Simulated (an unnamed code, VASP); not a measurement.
# Al3C: VASP beside the unnamed code

File INCAR:

```
SYSTEM = Al3C
PREC = Accurate
ENCUT = 520
EDIFF = 1E-6
ISMEAR = 0
SIGMA = 0.1
LREAL = .FALSE.
LASPH = .TRUE.
NELM = 200
ALGO = Normal
ISIF = 2
LWAVE = .FALSE.
LCHARG = .TRUE.
ISPIN = 2
MAGMOM = 0 0 0 2
LORBIT = 11
LDIPOL = .TRUE.
IDIPOL = 3
DIPOL = 0.5 0.5 0.348
GGA = PE
LELF = .TRUE.
LVHAR = .TRUE.
LVACPOTAV = .TRUE.
NBANDS = 18
GGA_COMPAT = .FALSE.
NELMDL = -8
```

File KPOINTS:

```
Automatic mesh
0
G
  9 9 1
  0 0 0
```

Contents of POSCAR:

```
Al3C
1.0
    2.8567582918      0.0000000000      0.0000000000
   -1.4283791459      2.4740252532      0.0000000000
    0.0000000000      0.0000000000     21.6013782090
Al C
3 1
Direct
    0.6666666667      0.3333333333      0.1851733700
    0.3333333333      0.6666666667      0.2916813796
    0.0000000000      0.0000000000      0.3981865474
    0.6666666667     -0.6666666667      0.5153087040
```

Input for the unnamed code:

```yaml
crystal:
  lattice:
    - [2.8567582918, 0.0, 0.0]
    - [-1.4283791459, 2.4740252532, 0.0]
    - [0.0, 0.0, 21.601378209]
  atoms:
    - { symbol: Al, position: [0.6666666667, 0.3333333333, 0.18517337] }
    - { symbol: Al, position: [0.3333333333, 0.6666666667, 0.2916813796] }
    - { symbol: Al, position: [0.0, 0.0, 0.3981865474] }
    - { symbol: C, position: [0.6666666667, -0.6666666667, 0.515308704], spin: 2.0 }
basis:
  ecutwfc: 420
kpoints:
  mp_grid: { grid: [9, 9, 1] }
hamiltonian:
  xc: pbe
  pseudopotentials: { kind: paw, paw: { folder: soft_1 } }
scf:
  occupations: { method: gaussian, width: 0.1 }
output:
  forces: true
  eigenvalues: true
  populations: true
magnetization:
  spin_polarized: true
efield:
  axis: 3
  dipole_correction: true
  ramp_width: 0.04
```

Alike in both runs: task single point; functional PBE; k mesh 9 × 9 × 1; occupations gaussian, width 0.1 eV; collinear spin.

|  | VASP | unnamed code |
| --- | --- | --- |
| version | VASP 6.6.1 | unnamed code |
| potentials or method | VASP PAW PBE potentials, release 64 (Al, C) | scalar-relativistic, plane waves, PAW |
| plane-wave cutoff (eV) | 520 | 420 |
| valence electrons in the cell | 13 | 13 |

```csv
,VASP,unnamed code,unnamed code less VASP
gap on the k mesh at the Fermi level (eV),none,none,-
rms of the force components (eV/Å),0.600,0.601,+0.0014
net moment per atom (μB),0.10,0.10,-0.001
size of the moment on the site where the two differ most (μB),0.23,0.37,+0.147
"work function, face that differs most (eV)",6.25,6.26,+0.003
```

Site moments also hang on the region over which each program counts them. Atom by atom the forces differ by 0.001 eV/Å (rms over components). A gap of «none» marks a metal or a gap that the smearing closes. With one functional, cell and mesh, what is left measures potentials, basis and numerics.

Time and hardware:

- unnamed code: 11 s of wall time on 1 thread of an Arm Neoverse V2, started by `dft run input.yaml --threads 1 --pin off --max-ram 3072MiB --backend cpu --events-out ev --progress --plain --runs-dir out`.

Each time is that of a single run on a host shared with other jobs, which can slow it. A time includes anything else that the run computed. The unnamed code was a development build. These times show the scale of the cost.
